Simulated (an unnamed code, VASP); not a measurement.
# Two plane-wave programs on Sn2Te3Se

```
CELL_PARAMETERS angstrom
4.42560 0.00000 0.00000
-2.21280 3.83268 0.00000
0.00000 0.00000 10.70224
ATOMIC_POSITIONS crystal
Sn 0.33333 0.66667 0.67805
Sn 0.66667 0.33333 0.32195
Te 0.00000 0.00000 0.50000
Te 0.33333 0.66667 0.16559
Te 0.66667 0.33333 0.83441
Se 0.00000 0.00000 0.00000
```

Change from the starting cell: species swapped into the In3SbTe2 type (P-3m1, No. 164).

Alike in both runs: functional PBE; k mesh 12 × 12 × 4; occupations gaussian, width 0.1 eV; no spin polarisation.

The unnamed code relaxed the structure, and its values are those at the end. VASP's run is a single point on that final structure, the one shown.

```csv
,VASP,unnamed code
version,VASP 6.6.1,unnamed code
potentials or method,"VASP PAW PBE potentials, release 64 (Sn_d, Te, Se)","scalar-relativistic, plane waves, PAW"
plane-wave cutoff (eV),520,420
valence electrons in the cell,52,92
```

|  | VASP | unnamed code | unnamed code less VASP |
| --- | --- | --- | --- |
| gap on the k mesh at the Fermi level (eV) | none | none | - |
| pressure (GPa) | 0.0 | 0.0 | +0.03 |
| rms of the force components (eV/Å) | 0.003 | 0.001 | -0.0019 |

A gap of «none» marks a metal or a gap that the smearing closes. The functional is the same, so the differences come from potentials, cutoffs and numerics. VASP's potentials hold 52 valence electrons a cell and the unnamed code's 92, so a difference there can come from the potentials and not from the codes.

Spin-orbit coupling is off throughout.

How long it took:

|  | unnamed code | VASP |
| --- | --- | --- |
| wall time | 85 s | not given |
| run on | 1 thread | 1 core |
| processor | Intel Xeon at 2.7 GHz | AMD EPYC 9R45 (Zen 5) |
| launch command | `dft run input.yaml --threads 1 --pin off --max-ram 2560MiB --backend cpu --events-out ev --progress --plain --runs-dir out` | `mpirun -np 1 vasp_std > vasp.out` |

Each run was timed once on a host shared with other jobs, which can slow it. The unnamed code's time covers its whole relaxation, of 2 steps. The unnamed code was a development build. These times show the scale of the cost.
